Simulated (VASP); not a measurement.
# TaN (Fm-3m) in VASP: notebook

TaN is run at these levels: PBEsol; tasks: single point.

Program: VASP 6.6.1. These are calculated values, not measurements. Logs are shortened: lines on timing, memory, paths and dates and some standing lists are left out, and cuts for length are marked.

### 1 The cell of the first run

The structure is cubic, space group Fm-3m (No. 225). Conventional cell: a = 4.179 Å, b = 4.179 Å, c = 4.179 Å, α = 90.00°, β = 90.00°, γ = 90.00°. Ta (site symmetry m-3m) has 6 N at 2.09 Å within 2.8 Å. N (site symmetry m-3m) has 6 Ta at 2.09 Å within 2.8 Å.

### 2 Single point, PBEsol (equal strain along all axes, cell held: -4.5 %)

Contents of INCAR:

```
SYSTEM = TaN
ALGO = Normal ; EDIFF = 1E-6
ENCUT = 520 ; GGA = PS
ISIF = 2 ; ISMEAR = 0
LASPH = .TRUE. ; LCHARG = .TRUE.
LELF = .TRUE. ; LREAL = .FALSE.
LVHAR = .TRUE. ; LWAVE = .FALSE.
NBANDS = 24 ; NELM = 60
PREC = Accurate ; SIGMA = 0.1
```

Contents of KPOINTS:

```
k-points
0
G
  16 16 12
  0 0 0
```

Contents of POSCAR:

```
TaN
1.0
    2.0893916898      2.0893916898      0.0000000000
   -2.0893916898      2.0893916898      0.0000000000
    0.0000000000      0.0000000000      4.1787833797
Ta N
2 2
Direct
    0.5000000000      0.5000000000      0.0000000000
    0.0000000000      0.0000000000      0.5000000000
    0.0000000000      0.0000000000      0.0000000000
    0.5000000000      0.5000000000      0.5000000000
```

Potentials or basis: VASP PAW PBE potentials, release 64 (Ta_pv, N).

Launch:

```sh
$ cat potpaw_PBE.64/Ta_pv/POTCAR potpaw_PBE.64/N/POTCAR > POTCAR
$ mpirun -np 1 vasp_std > vasp.out
```

OUTCAR:

```text
SYSTEM = TaN
   EDIFF = 1E-6
   ENCUT = 520
   GGA = PS
   ISIF = 2
   ISMEAR = 0
   LASPH = .TRUE.
   LREAL = .FALSE.
   NELM = 60
   PREC = Accurate

 ion  position               nearest neighbor table
   1  0.500  0.500  0.000-   3 2.09   3 2.09   3 2.09   3 2.09   4 2.09   4 2.09   2 2.95   2 2.95
                             2 2.95   2 2.95   2 2.95   2 2.95   2 2.95   2 2.95
   2  0.000  0.000  0.500-   4 2.09   4 2.09   4 2.09   4 2.09   3 2.09   3 2.09   1 2.95   1 2.95
                             1 2.95   1 2.95   1 2.95   1 2.95   1 2.95   1 2.95
   3  0.000  0.000  0.000-   1 2.09   1 2.09   1 2.09   1 2.09   2 2.09   2 2.09
   4  0.500  0.500  0.500-   2 2.09   2 2.09   2 2.09   2 2.09   1 2.09   1 2.09

  LATTYP: Found a simple tetragonal cell.
 ALAT       =     2.9548460648
 C/A-ratio  =     1.4142135624

  Lattice vectors:

 A1 = (   2.0893916898,   2.0893916898,   0.0000000000)
 A2 = (  -2.0893916898,   2.0893916898,   0.0000000000)
 A3 = (   0.0000000000,   0.0000000000,   4.1787833797)

Analysis of symmetry for initial positions (statically):
=====================================================================
 Subroutine PRICEL returns following result:

  LATTYP: Found a face centered cubic cell.
 ALAT       =     4.1787833796

  Lattice vectors:

 A1 = (   0.0000000000,  -2.0893916898,  -2.0893916898)
 A2 = (   2.0893916898,   0.0000000000,  -2.0893916898)
 A3 = (   2.0893916898,  -2.0893916898,   0.0000000000)

   2 primitive cells build up your supercell.

 Routine SETGRP: Setting up the symmetry group for a
 simple tetragonal supercell.

 Subroutine GETGRP returns: Found 16 space group operations
 (whereof 16 operations were pure point group operations)
 out of a pool of 16 trial point group operations.

The static configuration has the point symmetry D_4h.

Analysis of symmetry for dynamics (positions and initial velocities):
=====================================================================
 Subroutine PRICEL returns following result:

  LATTYP: Found a face centered cubic cell.
 ALAT       =     4.1787833796

  Lattice vectors:

 A1 = (   0.0000000000,  -2.0893916898,  -2.0893916898)
 A2 = (   2.0893916898,   0.0000000000,  -2.0893916898)
 A3 = (   2.0893916898,  -2.0893916898,   0.0000000000)

   2 primitive cells build up your supercell.

 Routine SETGRP: Setting up the symmetry group for a
 simple tetragonal supercell.

 Subroutine GETGRP returns: Found 16 space group operations
 (whereof 16 operations were pure point group operations)
 out of a pool of 16 trial point group operations.

The dynamic configuration has the point symmetry D_4h.

 Subroutine INISYM returns: Found 16 space group operations
 (whereof 16 operations are pure point group operations),
 and found     2 'primitive' translations

----------------------------------------------------------------------------------------

                                     Primitive cell

  volume of cell :      18.2427

  direct lattice vectors                    reciprocal lattice vectors
     0.000000000 -2.089391690 -2.089391690    -0.239304101 -0.239304101 -0.239304101
     2.089391690  0.000000000 -2.089391690     0.239304101  0.239304101 -0.239304101
     2.089391690 -2.089391690  0.000000000     0.239304101 -0.239304101  0.239304101

  length of vectors
     2.954846065  2.954846065  2.954846065     0.414486861  0.414486861  0.414486861

  position of ions in fractional coordinates (direct lattice)
     0.500000000  0.500000000  0.500000000
     0.000000000  1.000000000  0.000000000

  ion indices of the primitive-cell ions
   primitive index   ion index
                 1           1
                 2           4

----------------------------------------------------------------------------------------

 KPOINTS: k-points

Automatic generation of k-mesh.
 Grid dimensions read from file:
 generate k-points for:   16   16   12

 Generating k-lattice:

  Cartesian coordinates                     Fractional coordinates (reciprocal lattice)
     0.014956506  0.014956506  0.000000000     0.062500000  0.000000000  0.000000000
    -0.014956506  0.014956506  0.000000000     0.000000000  0.062500000  0.000000000
     0.000000000  0.000000000  0.019942008     0.000000000  0.000000000  0.083333333

  Length of vectors
     0.021151694  0.021151694  0.019942008

  Shift w.r.t. Gamma in fractional coordinates (k-lattice)
     0.000000000  0.000000000  0.000000000

 Subroutine IBZKPT returns following result:
 ===========================================

 Found    315 irreducible k-points:

 Following reciprocal coordinates:
            Coordinates               Weight
  0.000000  0.000000  0.000000      1.000000
  0.062500  0.000000  0.000000      4.000000
  0.125000  0.000000  0.000000      4.000000
  0.187500  0.000000  0.000000      4.000000
  0.250000  0.000000  0.000000      4.000000
  0.312500  0.000000  0.000000      4.000000
[... 16 lines left out ...]
  0.437500  0.125000  0.000000      8.000000
  0.500000  0.125000  0.000000      4.000000
 [... further k-points ...]
   k-points           NKPTS =    315   k-points in BZ     NKDIM =    315   number of bands    NBANDS=     24
   number of dos      NEDOS =    301   number of ions     NIONS =      4
   total plane-waves  NPLWV =  18432
   dimension x,y,z NGX =    24 NGY =   24 NGZ =   32
   dimension x,y,z NGXF=    48 NGYF=   48 NGZF=   64
   ions per type =               2   2
   NGX,Y,Z   is equivalent  to a cutoff of  13.50, 13.50, 12.73 a.u.
   NGXF,Y,Z  is equivalent  to a cutoff of  27.01, 27.01, 25.46 a.u.
 SYSTEM =  TaN
   PREC   = accura    normal or accurate (medium, high low for compatibility)
   ISTART =      0    job   : 0-new  1-cont  2-samecut
   ICHARG =      2    charge: 1-file 2-atom 10-const
   ISPIN  =      1    spin polarized calculation?
   LNONCOLLINEAR =      F non collinear calculations
   LSORBIT =      F    spin-orbit coupling
   LASPH  =      T    aspherical Exc in radial PAW
   ENCUT  =  520.0 eV  38.22 Ry    6.18 a.u.   5.49  5.49  7.77*2*pi/ulx,y,z
   NELM   =     60;   NELMIN=  2; NELMDL= -5     # of ELM steps
   EDIFF  = 0.1E-05   stopping-criterion for ELM
   LREAL  =      F    real-space projection
   EDIFFG = 0.1E-04   stopping-criterion for IOM
   NSW    =      0    number of steps for IOM
   IBRION =     -1    ionic relax: 0-MD 1-quasi-New 2-CG
   NFREE  =      0    steps in history (QN), initial steepest desc. (CG)
   ISIF   =      2    stress and relaxation
   ISYM   =      2    0-nonsym 1-usesym 2-fastsym
   POTIM  = 0.5000    time-step for ionic-motion
   TEBEG  =    0.0;   TEEND  =   0.0 temperature during run
   PSTRESS=    0.0 pullay stress
   NELECT =      32.0000    total number of electrons
   NUPDOWN=      -1.0000    fix difference up-down
   EMIN   =  10.00;   EMAX   =-10.00  energy-range for DOS
   EFERMI =   0.00;   METHOD = LEGACY
   ISMEAR =     0;   SIGMA  =   0.10  broadening in eV -4-tet -1-fermi 0-gaus
   EFERMI_NEDOS =   21; number of points for ismear=-14 and -15
   IALGO  =     38    algorithm
   IMIX   =      4    mixing-type and parameters
     AMIX     =   0.40;   BMIX     =  1.00
     AMIX_MAG =   1.60;   BMIX_MAG =  1.00
  volume/ion in A,a.u.               =       9.12        61.55
  Fermi-wavevector in a.u.,A,eV,Ry     =   1.567058  2.961309 33.411413  2.455670
  Thomas-Fermi vector in A             =   2.669294
   LORBIT       =      0    0 simple, 1 ext, 2 COOP (PROOUT), +10 PAW based schemes
   GGA     = PS    functional components
   LHFCALC =     F    Hartree Fock is set to
   AEXX    =    0.0000 exact exchange contribution
   IVDW    =     0    specifies the selected vdW correction
   LEPSILON=     F    determine dielectric tensor
   LRPA    =     F    only Hartree local field effects (RPA)
 non-spin polarized calculation
 Gauss-broadening in eV      SIGMA  =   0.10
  energy-cutoff  :      520.00
  volume of cell :       36.49
 maximum number of plane-waves:      1008
 NGX is ok and might be reduce to    24

 number of electron      32.0000002 magnetization

 Free energy of the ion-electron system (eV)
  ---------------------------------------------------
  ext. energy  EPLUGINS =         0.00000000
  ---------------------------------------------------
  free energy    TOTEN  =       -45.37465521 eV

  energy without entropy =      -45.36609554  energy(sigma->0) =      -45.37037537

 E-fermi :  11.1762     XC(G=0): -14.4514

 val. band max:       11.1760377371   @ k =   0.3125   0.0625   0.0833
 cond. band min:      11.1881471954   @ k =   0.3750   0.0000   0.2500
 fundamental gap:      0.0121094583
 Fermi energy:        11.1762106761

 k-point     1 :       0.0000    0.0000    0.0000
  band No.  band energies     occupation
      1     -25.4719      2.00000
      2     -24.7009      2.00000
      3     -24.7009      2.00000
      4     -24.2095      2.00000
      5     -24.2095      2.00000
      6     -24.2094      2.00000
[... 16 lines left out ...]
     23      15.7089      0.00000
     24      15.7089      0.00000

 k-point     2 :       0.0625    0.0000    0.0000
  band No.  band energies     occupation
      1     -25.4578      2.00000
      2     -24.7294      2.00000
      3     -24.6922      2.00000
      4     -24.2503      2.00000
      5     -24.2191      2.00000
      6     -24.2099      2.00000
[... 16 lines left out ...]
     23      15.5828      0.00000
     24      15.6192      0.00000

 k-point     3 :       0.1250    0.0000    0.0000
  band No.  band energies     occupation
      1     -25.4165      2.00000
      2     -24.8093      2.00000
      3     -24.6669      2.00000
      4     -24.3653      2.00000
      5     -24.2482      2.00000
      6     -24.2116      2.00000
[... 16 lines left out ...]
     23      15.2444      0.00000
     24      15.3561      0.00000
[... 514 lines left out ...]
 k-point    23 :       0.4375    0.1250    0.0000
  band No.  band energies     occupation
      1     -25.3020      2.00000
      2     -25.2291      2.00000
      3     -24.8896      2.00000
      4     -24.6591      2.00000
      5     -24.4844      2.00000
      6     -24.3890      2.00000
[... 16 lines left out ...]
     23      17.7772      0.00000
     24      19.5062      0.00000

 k-point    24 :       0.5000    0.1250    0.0000
  band No.  band energies     occupation
      1     -25.2946      2.00000
      2     -25.2946      2.00000
      3     -24.7720      2.00000
      4     -24.7720      2.00000
      5     -24.4321      2.00000
      6     -24.4321      2.00000
[... 16 lines left out ...]
     23      18.8505      0.00000
     24      18.8505      0.00000

 [... further k-points ...]
[... 5 lines left out ...]
  --------------------------------------------------------------------------------------
  -------------------------------------------------------------------------------------
  Total       15.6673622     15.6673622     15.7174403      0.0000000      0.0000000     -0.0000000
  in kB      687.9975424    687.9975424    690.1966079      0.0000000      0.0000000     -0.0000000
  external PRESSURE =     688.7305642 kB  Pullay stress =       0.0000000 kB

 VOLUME and BASIS-vectors are now :
 -----------------------------------------------------------------------------
  energy-cutoff  :      520.00
  volume of cell :       36.49
      direct lattice vectors                 reciprocal lattice vectors
     2.089391690  2.089391690  0.000000000     0.239304101  0.239304101  0.000000000
    -2.089391690  2.089391690  0.000000000    -0.239304101  0.239304101  0.000000000
     0.000000000  0.000000000  4.178783380     0.000000000  0.000000000  0.239304101

 POSITION                                       TOTAL-FORCE (eV/Angst)
 -----------------------------------------------------------------------------------
      0.00000      2.08939      0.00000        -0.000000     -0.000000     -0.000000
      0.00000      0.00000      2.08939        -0.000000      0.000000      0.000000
      0.00000      0.00000      0.00000         0.000000     -0.000000      0.000000
      0.00000      2.08939      2.08939        -0.000000      0.000000     -0.000000
 -----------------------------------------------------------------------------------
    total drift:                                0.000000     -0.000000     -0.000000

  FREE ENERGIE OF THE ION-ELECTRON SYSTEM (eV)
  ---------------------------------------------------
  free  energy   TOTEN  =       -45.3746552080 eV

  energy  without entropy=      -45.3660955389  energy(sigma->0) =      -45.37037537
```

Run time: 2.2 min. Hardware: 1 thread of Intel Xeon Platinum 8559C (Emerald Rapids), shared host; peak memory 0.33 GiB.

What came out:

- Free energy: -45.3747 eV
- Pressure: 68.9 GPa
- Band gap on the k mesh: zero (bands 16 and 17 overlap by 5.03 eV)

Levels at points of the mesh, in eV from the Fermi level:
| k point | band 12 | band 13 | band 14 | band 15 | band 16 | band 17 | band 18 | band 19 | band 20 | band 21 |
| --- | --- | --- | --- | --- | --- | --- | --- | --- | --- | --- |
| (0.00, 0.00, 0.00) | -4.90 | -4.21 | -4.21 | -4.21 | -2.59 | -2.59 | -2.59 | 0.07 | 0.07 | 2.65 |
| (0.50, 0.00, 0.00) | -8.30 | -7.33 | -7.33 | 0.48 | 0.48 | 0.76 | 0.76 | 2.21 | 2.21 | 3.97 |
| (0.50, 0.50, 0.00) | -6.64 | -4.90 | -4.90 | -4.90 | -4.90 | 2.65 | 2.65 | 4.53 | 4.53 | 4.53 |
| (0.00, 0.00, 0.50) | -5.39 | -5.39 | -5.39 | -5.03 | -5.03 | 1.22 | 1.22 | 2.05 | 2.05 | 2.05 |
| (0.50, 0.00, 0.50) | -8.76 | -8.76 | -8.76 | 2.44 | 2.44 | 2.44 | 2.44 | 2.56 | 2.56 | 4.36 |
| (0.50, 0.50, 0.50) | -7.31 | -7.31 | -7.31 | -0.21 | -0.21 | -0.21 | -0.21 | 4.55 | 4.55 | 5.57 |

Caveat: the cell differs from its parent crystal (equal strain along all axes, cell held: -4.5 %); the cell stands under pressure; the PAW data sets were made with another functional, which shifts forces and pressure a little; spin-orbit coupling is left out, which moves the levels of the heavy elements.

[end of part 1 of 2]
